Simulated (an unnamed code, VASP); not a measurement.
# Two plane-wave programs on Ca2CrF4

File INCAR:

```
ALGO = Normal
EDIFF = 1E-7
ENCUT = 520
GGA = PE
ISIF = 2
ISMEAR = -1
LASPH = True
LCHARG = False
LREAL = False
LWAVE = False
NBANDS = 73
NELM = 80
PREC = Accurate
SIGMA = 0.1
```

The input KPOINTS:

```
k-points
0
Gamma
  8 3 5
```

File POSCAR:

```
Ca2CrF4
1.0
    3.4423240000      0.0000000000      0.0000000000
    0.0000000000      9.8180250000      0.0000000000
   -0.2896060000      0.0000000000      5.8173930000
Cr Ca F
2 4 8
Direct
    0.0000000000      0.0000000000      0.0000000000
    0.0000000000      0.5000000000      0.5000000000
    0.5128000000      0.1826000000      0.4272000000
    0.4872000000      0.6826000000      0.0728000000
    0.4872000000      0.8174000000      0.5728000000
    0.5128000000      0.3174000000      0.9272000000
    0.5627000000      0.4507000000      0.2619000000
    0.4373000000      0.9507000000      0.2381000000
    0.4373000000      0.5493000000      0.7381000000
    0.5627000000      0.0493000000      0.7619000000
    0.0061000000      0.1922000000      0.1367000000
    0.9939000000      0.6922000000      0.3633000000
    0.9939000000      0.8078000000      0.8633000000
    0.0061000000      0.3078000000      0.6367000000
```

Input for the unnamed code:

```yaml
crystal:
  lattice:
    - [3.442324, 0.0, 0.0]
    - [0.0, 9.818025, 0.0]
    - [-0.289606, 0.0, 5.817393]
  atoms:
    - { symbol: Cr, position: [0.0, 0.0, 0.0] }
    - { symbol: Cr, position: [0.0, 0.5, 0.5] }
    - { symbol: Ca, position: [0.5128, 0.1826, 0.4272] }
    - { symbol: Ca, position: [0.4872, 0.6826, 0.0728] }
    - { symbol: Ca, position: [0.4872, 0.8174, 0.5728] }
    - { symbol: Ca, position: [0.5128, 0.3174, 0.9272] }
    - { symbol: F, position: [0.5627, 0.4507, 0.2619] }
    - { symbol: F, position: [0.4373, 0.9507, 0.2381] }
    - { symbol: F, position: [0.4373, 0.5493, 0.7381] }
    - { symbol: F, position: [0.5627, 0.0493, 0.7619] }
    - { symbol: F, position: [0.0061, 0.1922, 0.1367] }
    - { symbol: F, position: [0.9939, 0.6922, 0.3633] }
    - { symbol: F, position: [0.9939, 0.8078, 0.8633] }
    - { symbol: F, position: [0.0061, 0.3078, 0.6367] }
  symmetry: { tolerance: 0.0003 }
kpoints:
  mp_grid: { grid: [8, 3, 5], shift: [0, 0, 0] }
  band_path:
    path:
      - [0.0, 0.0, 0.0]
      - [0.0, 0.5, 0.0]
      - [0.0, 0.5, 0.5]
      - [0.0, 0.0, 0.5]
      - [0.0, 0.0, 0.0]
      - [-0.5, 0.0, 0.5]
      - [-0.5, 0.5, 0.5]
      - [0.0, 0.5, 0.0]
      - [-0.5, 0.5, 0.0]
      - [-0.5, 0.0, 0.0]
      - [0.0, 0.0, 0.0]
    npoints: 6
magnetization:
  spin_polarized: false
scf:
  occupations: { method: fermi_dirac }
  lower_state_search: "off"
  max_iter: 200
hamiltonian:
  pseudopotentials: { kind: paw }
  xc: pbe
basis:
  ecutwfc: 420
  fft_grid_basis: typed
output:
  forces: true
  stress: true
  eigenvalues: true
  bader: true
  populations: true
  elf: true
  write_potential: true
  volumetric_format: npy
  dos:
    e_range: [-12, 8]
    de: 0.05
    projected: { site_lists: { Ca: [Ca], Cr: [Cr], F: [F] } }
checkpoint:
  read: saved_state
```

Alike in both runs: task single point; functional PBE; k mesh 8 × 3 × 5; no spin polarisation.

|  | VASP | unnamed code |
| --- | --- | --- |
| version | VASP 6.6.1 | unnamed code |
| potentials or method | VASP PAW PBE potentials, release 64 (Cr_pv, Ca_sv, F) | PAW plane waves |
| plane-wave cutoff (eV) | 520 | 420 |
| occupations | fermi-dirac, width 0.1 eV | fermi-dirac |
| valence electrons in the cell | 120 | 124 |

|  | VASP | unnamed code | unnamed code less VASP |
| --- | --- | --- | --- |
| pressure (GPa) | 3.7 | 3.5 | -0.17 |
| traceless stress, the component that is largest in VASP (GPa) | -4.00 | -3.99 | +0.009 |
| rms of the force components (eV/Å) | 0.497 | 0.491 | -0.0060 |

Atom by atom the forces differ by 0.010 eV/Å (rms over components). VASP's potentials hold 120 valence electrons a cell and the unnamed code's 124, so a difference there can come from the potentials and not from the codes.
